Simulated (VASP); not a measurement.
Write the native input for VASP 6.6.1 that does the following.

```
Task                   : single point
Functional             : PBE
Potentials or basis    : VASP PAW PBE potentials, release 64 (Al, O, H)
Cutoff                 : 520 eV
k mesh                 : 1 × 3 × 3
Occupations            : fermi-dirac, width 0.05 eV
Spin                   : collinear spin
Dipole correction      : no
Further INCAR settings : LREAL = Auto; ALGO = Normal; EDIFF = 1e-06; NBANDS = 126
```

The structure of Al16HO24 (a cell with a defect) lies in POSCAR:

```
Al16HO24
1.0
  -11.7928040000      0.0000000000      0.0000000000
    0.0000000000     -5.8149540000      0.0000000000
   -1.3644420000      0.0000000000      5.4468590000
Al O H
16 24 1
Direct
    0.5914354807      0.2456703871      0.1968271989
    0.4066184237      0.2489646522      0.7945281859
    0.8443141245      0.2560592913      0.3211166289
    0.1595624655      0.2518317428      0.6802158822
    0.0913080740      0.0012595113      0.2018625780
    0.9145336013      0.0017018191      0.7894358932
    0.3409015861      0.0005191787      0.3149371041
    0.6563274133     -0.0029566872      0.6770390054
    0.5916904985      0.7542001192      0.1977899556
    0.4095693543      0.7493445348      0.7937045919
    0.8439655094      0.7485811582      0.3217213811
    0.1598959630      0.7502960471      0.6806300659
    0.0941911702      0.5015903823      0.2024900957
    0.9098795332      0.5012049966      0.7960404336
    0.3433802536      0.5008595081      0.3147755431
    0.6553237455      0.4935856758      0.6721102933
    0.6616772061      0.2495017157      0.8822613179
    0.3357555435      0.2510565002      0.1075932019
    0.9970139264      0.2536699344      0.7403723871
    0.0066299027      0.2535860129      0.2587247072
    0.3260875091      0.2500002580      0.5627164206
    0.6752621629      0.2475237121      0.4268636291
    0.1624910492      0.0012534923      0.8891392268
    0.8524095192      0.0042218735      0.1092172571
    0.4940775859      0.0013955398      0.7388829048
    0.5015371532      0.0004969945      0.2556251227
    0.8271552966     -0.0014784296      0.5689649760
    0.1726921339      0.0003618257      0.4332250936
    0.6517348386      0.7384564005      0.8771796736
    0.3367740551      0.7500449703      0.1063618500
    0.9969471144      0.7491256165      0.7410693025
    0.0064225339      0.7492470276      0.2580683656
    0.3270939613      0.7511761916      0.5635805884
    0.6746163238      0.7467978251      0.4303487570
    0.1638634304      0.5009307038      0.8893325493
    0.8383179299      0.5028149836      0.1085205253
    0.4929442058      0.4965010901      0.7361255358
    0.5060867495      0.4994493508      0.2532428322
    0.8275018905      0.5000548586      0.5659166136
    0.1744448828      0.5016211650      0.4341142299
    0.7258543084     -0.0650779009      1.0617500839
```

One way to write it, as run:

INCAR

```
SYSTEM = Al16HO24
  ALGO = Normal
  EDIFF = 1E-6
  ENCUT = 520
  GGA = PE
  GGA_COMPAT = .FALSE.
  ISIF = 2
  ISMEAR = -1
  ISPIN = 2
  LASPH = .TRUE.
  LCHARG = .TRUE.
  LELF = .TRUE.
  LORBIT = 11
  LREAL = Auto
  LVHAR = .TRUE.
  LWAVE = .FALSE.
  MAGMOM = 0 0 0 0 0 0 0 0 0 0 0 0 0 0 0 0 0 0 0 0 0 0 0 0.14 0 0 0 0 0 0 0 0 0 0 0 0 0 0 0 0 0.33
  NBANDS = 126
  NELM = 200
  PREC = Accurate
  SIGMA = 0.05
```

KPOINTS

```
k-points
0
G
  1 3 3
  0 0 0
```

Potentials or basis: VASP PAW PBE potentials, release 64 (Al, O, H).

Run with:

```sh
$ cat potpaw_PBE.64/Al/POTCAR potpaw_PBE.64/O/POTCAR potpaw_PBE.64/H/POTCAR > POTCAR
$ mpirun -np 1 vasp_std > vasp.out
```

It gave:

The pressure is 8.7 GPa. The largest force is 0.800 eV/Å and the band gap on the k mesh is 1.08 eV. The net moment is 1.00 μB per cell, the site moments are Al +0.00, -0.00, +0.01 (each value once); O +0.03, +0.00, +0.01, +0.15, +0.02, -0.00, +0.11 (each value once); H +0.25 μB and the valence electrons inside the program's atomic spheres are Al 0.80, 0.82, 0.69, 0.81, 0.70, 0.71 (each value once); O 5.18, 5.23, 5.22, 5.19, 5.17, 5.21 (each value once); H 0.48.

Caveat: the k points lie up to 0.55 Å⁻¹ apart.

It took 21 min on 1 thread of Oxide Virtual Turin-like Processor (shared host), peak memory 0.7 GiB.
